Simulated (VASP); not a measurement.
A run of VASP 6.6.1 is set up as follows.

INCAR

```
SYSTEM = Ti3NO2
PREC = Accurate
ENCUT = 600
EDIFF = 1E-6
ISMEAR = 0
SIGMA = 0.1
LREAL = .FALSE.
LASPH = .TRUE.
NELM = 200
ALGO = Normal
ISIF = 2
LWAVE = .FALSE.
LCHARG = .FALSE.
ISPIN = 2
MAGMOM = -1 -1 -1 0 0 0
LORBIT = 11
LMAXMIX = 4
GGA = PE
NBANDS = 40
GGA_COMPAT = .FALSE.
```

File KPOINTS:

```
Automatic mesh
0
G
  6 6 6
  0 0 0
```

POSCAR

```
Ti3NO2
1.0
    5.1085722200      0.0000000000      0.0000000000
   -2.5542861100      4.4241533200      0.0000000000
    0.0000000000      0.0000000000      3.1505746000
Ti N O
3 1 2
Direct
    0.0000000000      0.6666666700      0.0000000000
    0.6666666700      0.0000000000      0.0000000000
    0.3333333300      0.3333333300      0.0000000000
    0.0000000000      0.0000000000      0.5000000000
    0.6666666700      0.3333333300      0.5000000000
    0.3333333300      0.6666666700      0.5000000000
```

Potentials or basis: VASP PAW PBE potentials, release 64 (Ti_sv, N, O).

Command:

```bash
$ cat potpaw_PBE.64/Ti_sv/POTCAR potpaw_PBE.64/N/POTCAR potpaw_PBE.64/O/POTCAR > POTCAR
$ mpirun -np 1 vasp_std > vasp.out
```

Problem. What does it give for the net moment?

Solution. 0.00 μB per cell.

Problem. What does it give for the pressure?

Solution. -31.3 GPa.

Problem. Estimate the largest force.

Solution. 0.883 eV/Å.

Forces on the atoms (eV/Å):
```
Ti  -0.441  0.765  0.000
Ti   0.883  0.000  0.000
Ti  -0.441 -0.765  0.000
N    0.000  0.000  0.000
O    0.000  0.000  0.000
O    0.000  0.000  0.000
```

Caveat: the stress differs along the axes, from -56 to -19 GPa.

Cost: the PBE single point behind this (6 atoms in its input) needed 5.5 min (wall time) on one MPI rank of virtual AMD Turin. The host was shared with other jobs.
